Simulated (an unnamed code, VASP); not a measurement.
**Ba4ZrO6: VASP beside the unnamed code**

File POSCAR:

```
Ba4ZrO6
1.0
    5.2763245156      3.0462873794      4.3556825457
   -5.2763245156      3.0462873794      4.3556825457
    0.0000000000     -6.0925747588      4.3556825457
Ba Zr O
8 2 12
Direct
    0.1140610000      0.3859390000      0.7500000000
    0.2500000000      0.8859390000      0.6140610000
    0.6140610000      0.2500000000      0.8859390000
    0.2500000000      0.2500000000      0.2500000000
    0.7500000000      0.7500000000      0.7500000000
    0.3859390000      0.7500000000      0.1140610000
    0.7500000000      0.1140610000      0.3859390000
    0.8859390000      0.6140610000      0.2500000000
    0.5000000000      0.5000000000      0.5000000000
    0.0000000000      0.0000000000      0.0000000000
    0.0576400000      0.7265160000      0.9256640000
    0.2734840000      0.0743360000      0.9423600000
    0.4423600000      0.5743360000      0.7734840000
    0.0743360000      0.9423600000      0.2734840000
    0.2265160000      0.5576400000      0.4256640000
    0.4256640000      0.2265160000      0.5576400000
    0.5743360000      0.7734840000      0.4423600000
    0.7734840000      0.4423600000      0.5743360000
    0.9256640000      0.0576400000      0.7265160000
    0.5576400000      0.4256640000      0.2265160000
    0.7265160000      0.9256640000      0.0576400000
    0.9423600000      0.2734840000      0.0743360000
```

File INCAR.step1:

```
PREC = Accurate
ENCUT = 520
ISMEAR = -1
SIGMA = 0.02
LREAL = Auto
LASPH = True
NELM = 100
NBANDS = 105
GGA = PE
ALGO = Normal
EDIFF = 1E-4
LWAVE = True
LCHARG = False
```

The input INCAR.step2:

```
PREC = Accurate
ENCUT = 520
EDIFF = 1E-8
ISMEAR = -1
SIGMA = 0.02
LREAL = Auto
LASPH = True
NELM = 100
ALGO = Normal
ISIF = 2
LWAVE = False
LCHARG = False
METAGGA = R2SCAN
LMIXTAU = True
LEFG = True
NBANDS = 105
ISTART = 1
```

KPOINTS

```
regular mesh
0
Gamma
  3 3 3
```

Input for the unnamed code:

```yaml
crystal:
  lattice:
    - [5.2763245156, 3.0462873794, 4.3556825457]
    - [-5.2763245156, 3.0462873794, 4.3556825457]
    - [0.0, -6.0925747588, 4.3556825457]
  atoms:
    - { symbol: Ba, position: [0.114061, 0.385939, 0.75] }
    - { symbol: Ba, position: [0.25, 0.885939, 0.614061] }
    - { symbol: Ba, position: [0.614061, 0.25, 0.885939] }
    - { symbol: Ba, position: [0.25, 0.25, 0.25] }
    - { symbol: Ba, position: [0.75, 0.75, 0.75] }
    - { symbol: Ba, position: [0.385939, 0.75, 0.114061] }
    - { symbol: Ba, position: [0.75, 0.114061, 0.385939] }
    - { symbol: Ba, position: [0.885939, 0.614061, 0.25] }
    - { symbol: Zr, position: [0.5, 0.5, 0.5] }
    - { symbol: Zr, position: [0.0, 0.0, 0.0] }
    - { symbol: O, position: [0.05764, 0.726516, 0.925664] }
    - { symbol: O, position: [0.273484, 0.074336, 0.94236] }
    - { symbol: O, position: [0.44236, 0.574336, 0.773484] }
    - { symbol: O, position: [0.074336, 0.94236, 0.273484] }
    - { symbol: O, position: [0.226516, 0.55764, 0.425664] }
    - { symbol: O, position: [0.425664, 0.226516, 0.55764] }
    - { symbol: O, position: [0.574336, 0.773484, 0.44236] }
    - { symbol: O, position: [0.773484, 0.44236, 0.574336] }
    - { symbol: O, position: [0.925664, 0.05764, 0.726516] }
    - { symbol: O, position: [0.55764, 0.425664, 0.226516] }
    - { symbol: O, position: [0.726516, 0.925664, 0.05764] }
    - { symbol: O, position: [0.94236, 0.273484, 0.074336] }
kpoints:
  mp_grid: { grid: [3, 3, 3] }
scf:
  occupations: { method: fermi_dirac, width: 0.02 }
hamiltonian:
  xc: r2scan
  pseudopotentials: { kind: paw }
output:
  forces: true
  stress: true
  populations: true
  efg:
    quadrupole_moments_barn: { Ba: 0.236, Zr: -0.176, O: -0.02558 }
    contact_densities: true
```

Alike in both runs: task electric field gradients; functional r2SCAN; k mesh 3 × 3 × 3; occupations fermi-dirac, width 0.02 eV; no spin polarisation.

|  | VASP | unnamed code |
| --- | --- | --- |
| version | VASP 6.6.1 | unnamed code |
| potentials or method | VASP PAW PBE potentials, release 64 (Ba_sv, Zr_sv, O) | plane-wave PAW, scalar-relativistic |
| plane-wave cutoff (eV) | 520 | 500 |
| valence electrons in the cell | 176 | 176 |

The unnamed code gave:

| Property | Result |
| --- | --- |
| gap on the k mesh at the Fermi level (eV) | 3.58 |
| pressure (GPa) | -3.6 |
| traceless stress, the component that is largest in VASP (GPa) | -0.15 |
| rms of the force components (eV/Å) | 0.152 |
| size of Vzz on the site where it differs most (V/Å²) | 351.3 |

Q: Which values does VASP return?

A: gap on the k mesh at the Fermi level (eV): 3.52; pressure (GPa): -2.2; traceless stress, the component that is largest in VASP (GPa): 0.05; rms of the force components (eV/Å): 0.142; size of Vzz on the site where it differs most (V/Å²): 369.1.

VASP's potentials were made for PBE, not for r2SCAN. Atom by atom the forces differ by 0.024 eV/Å (rms over components). With one functional, cell and mesh, what is left measures potentials, basis and numerics.

Neither program's run includes spin-orbit coupling.

Run times:

- unnamed code: 74 s of wall time on 1 thread of an Arm Neoverse V1, started by `dft run input.yaml --threads 1 --pin off --max-ram 2560MiB --backend cpu --events-out ev --progress --plain --runs-dir out`.

Each time is that of a single run on a host shared with other jobs, which can slow it. A run may also have computed things that aren't shown. The unnamed code was a development build. These times show the scale of the cost.
